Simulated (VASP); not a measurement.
Input of a VASP 6.6.1 run:

The input INCAR:

```
PREC = Accurate
ENCUT = 520
EDIFF = 1E-8
ISMEAR = -1
SIGMA = 0.08
LREAL = F
LASPH = T
NELM = 150
ALGO = Normal
ISIF = 2
LWAVE = F
LCHARG = F
ISPIN = 2
MAGMOM = 1.5
LORBIT = 11
LMAXMIX = 4
GGA = PE
LEFG = T
NBANDS = 15
```

KPOINTS

```
regular mesh
0
Gamma
  18 18 18
```

The input POSCAR:

```
Ni
1.0
    0.0000000000      1.7418262899      1.7418262899
    1.7418262899      0.0000000000      1.7418262899
    1.7418262899      1.7418262899      0.0000000000
Ni
1
Direct
    0.0000000000      0.0000000000      0.0000000000
```

Potentials or basis: VASP PAW PBE potentials, release 64 (Ni).

The run is started by

```console
$ cat potpaw_PBE.64/Ni/POTCAR > POTCAR
$ mpirun -np 1 vasp_std > vasp.out
```

Problem. What does it give for the net moment?

Solution. 0.61 μB per cell.

Problem. Estimate the pressure.

Solution. 6.4 GPa.

Problem. Estimate the site moments.

Solution. Ni +0.62 μB.

Caveat: without QUAD_EFG the Cq values of the log hold for a quadrupole moment of 1 mb, not for the nuclei.

Cost: the VASP run behind this took 37 s of wall time on one MPI rank of Intel Xeon Platinum 8559C (Emerald Rapids). The host was shared with other jobs.
